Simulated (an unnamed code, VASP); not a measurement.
## AlP: VASP beside the unnamed code

```xyz
2
Lattice="-0.0136 2.7101 2.7101 2.7101 -0.0136 2.7101 2.7101 2.7101 -0.0136" Properties=species:S:1:pos:R:3 pbc="T T T"
Al    0.0000    0.0000    0.0000
P     4.0550    4.0550    4.0550
```

Change from the starting cell: equal xy, yz and zx engineering shears of -0.5 %, PAW files.

Alike in both runs: task relaxation of the atoms; functional LDA; k mesh 8 × 8 × 8; no spin polarisation.

|  | VASP | unnamed code |
| --- | --- | --- |
| version | VASP 6.6.1 | unnamed code |
| potentials or method | VASP PAW LDA potentials, release 64 (Al, P) | PAW with the unnamed code's default frozen-core files, scalar-relativistic |
| plane-wave cutoff (eV) | 450 | 420 |
| occupations | gaussian, width 0.01 eV | fixed |
| valence electrons in the cell | 8 | 8 |

The unnamed code gave:

* gap on the k mesh at the Fermi level, each at its own relaxed structure (eV): 1.38

Task: Estimate VASP's values.

Result: gap on the k mesh at the Fermi level, each at its own relaxed structure (eV): 1.37.

LDA's correlation is that of Perdew and Zunger in VASP and of Perdew and Wang (1992) in the unnamed code.

Cost of the runs:

|  | VASP | unnamed code |
| --- | --- | --- |
| wall time | not given | 5.4 s |
| run on | 1 core | 1 thread |
| processor | Intel Xeon 8259CL | Arm Neoverse V2 |
| launch command | `mpirun -np 1 vasp_std > vasp.out` | `dft run input.yaml --threads 1 --pin off --max-ram 3072MiB --backend cpu --events-out ev --progress --plain --runs-dir out` |

Each time is that of a single run on a host shared with other jobs, which can slow it. The unnamed code's time covers its whole relaxation, of 3 steps. The unnamed code was a development build.
